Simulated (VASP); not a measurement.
Here is a VASP 6.6.1 calculation.

File INCAR:

```
  PREC = Accurate
  ENCUT = 500
  EDIFF = 1E-6
  ISMEAR = 0
  SIGMA = 0.1
  LREAL = F
  LASPH = T
  NELM = 200
  ALGO = Normal
  ISIF = 2
  LWAVE = F
  LCHARG = F
  GGA = PE
  NBANDS = 40
  GGA_COMPAT = F
  LMAXMIX = 6
```

Contents of KPOINTS:

```
regular mesh
0
Gamma
  4 4 2
```

The input POSCAR:

```
Sm4TaI
1.0
    5.1751893700      0.0000000000      0.0000000000
    0.0000000000      5.1751893700      0.0000000000
    0.0000000000      0.0000000000      7.7613770100
Sm Ta I
4 1 1
Direct
    0.0000000000      0.5000000000      0.2818692900
    0.5000000000      0.0000000000      0.2818692900
    0.0000000000      0.5000000000      0.7181307100
    0.5000000000      0.0000000000      0.7181307100
    0.5000000000      0.5000000000      0.0000000000
    0.5000000000      0.5000000000      0.5000000000
```

Potentials or basis: VASP PAW PBE potentials, release 64 (Sm_3, Ta_pv, I), 4f in core.

Launch:

```bash
$ cat potpaw_PBE.64/Sm_3/POTCAR potpaw_PBE.64/Ta_pv/POTCAR potpaw_PBE.64/I/POTCAR > POTCAR
$ mpirun -np 1 vasp_std > vasp.out
```

Question: Predict the band gap on the k mesh.

Answer: Zero (bands 31 and 32 overlap by 0.24 eV).

Question: What does it give for the largest force?

Answer: 1.771 eV/Å.

Question: Predict the pressure.

Answer: -0.6 GPa.

Stress tensor (GPa, compression positive):
```
 0.01  0.00  0.00
 0.00  0.01  0.00
 0.00  0.00 -1.86
```

Caveat: the k points lie up to 0.40 Å⁻¹ apart; spin-orbit coupling is left out, which moves the levels of the heavy elements; the 4f electrons are frozen in the core, so they carry no moment and show no levels; the run has no spin polarisation; forces of over 1 eV/Å act on the atoms, so gaps and moduli don't describe the material at rest. Spin polarisation is off, so any magnetic state and its effect on volume and gap are missing.

The PBE single point behind this (6 atoms in its input) took 1.9 min (wall time) on one MPI rank of Intel Xeon Platinum 8259CL (Skylake/Cascade Lake). The host was shared with other jobs.
